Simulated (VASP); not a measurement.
Write the native input for VASP 6.6.1 that does the following.

| Property | Result |
| --- | --- |
| Task | single point |
| Functional | PBE |
| Potentials or basis | VASP PAW PBE potentials, release 64 (Sc_sv, Te, H) |
| Cutoff | 500 eV |
| k mesh | 4 × 4 × 4 |
| Occupations | gaussian, width 0.1 eV |
| Spin | no spin polarisation |
| Dipole correction | no |
| Further INCAR settings | ALGO = Normal; EDIFF = 1e-06; NBANDS = 23 |

The structure of ScTe3H lies in POSCAR:

```
ScTe3H
1.0
    4.7201366500      0.0000000000      0.0000000000
    0.0000000000      4.7201366500      0.0000000000
    0.0000000000      0.0000000000      4.7201366500
Sc Te H
1 3 1
Direct
    0.0000000000      0.0000000000      0.0000000000
    0.0000000000      0.5000000000      0.0000000000
    0.0000000000      0.0000000000      0.5000000000
    0.5000000000      0.0000000000      0.0000000000
    0.5000000000      0.5000000000      0.5000000000
```

The cell was generated, and may not be a known phase.

The input as run:

INCAR

```
  PREC = Accurate
  ENCUT = 500
  EDIFF = 1E-6
  ISMEAR = 0
  SIGMA = 0.1
  LREAL = False
  LASPH = True
  NELM = 120
  ALGO = Normal
  ISIF = 2
  LWAVE = False
  LCHARG = False
  GGA = PE
  NBANDS = 23
  GGA_COMPAT = False
```

KPOINTS

```
regular mesh
0
Gamma
  4 4 4
```

Potentials or basis: VASP PAW PBE potentials, release 64 (Sc_sv, Te, H).

The run is started by

```sh
$ cat potpaw_PBE.64/Sc_sv/POTCAR potpaw_PBE.64/Te/POTCAR potpaw_PBE.64/H/POTCAR > POTCAR
$ mpirun -np 1 vasp_std > vasp.out
```

It gave:

```json
{
  "Pressure": "38.9 GPa",
  "Band gap on the k mesh": "zero (bands 15 and 16 overlap by 2.37 eV)"
}
```

Caveat: the cell stands under pressure; spin-orbit coupling is left out, which moves the levels of the heavy elements.

It took 22 s on 1 thread of Intel(R) Xeon(R) Processor (Emerald Rapids) (shared host), peak memory 0.21 GiB.
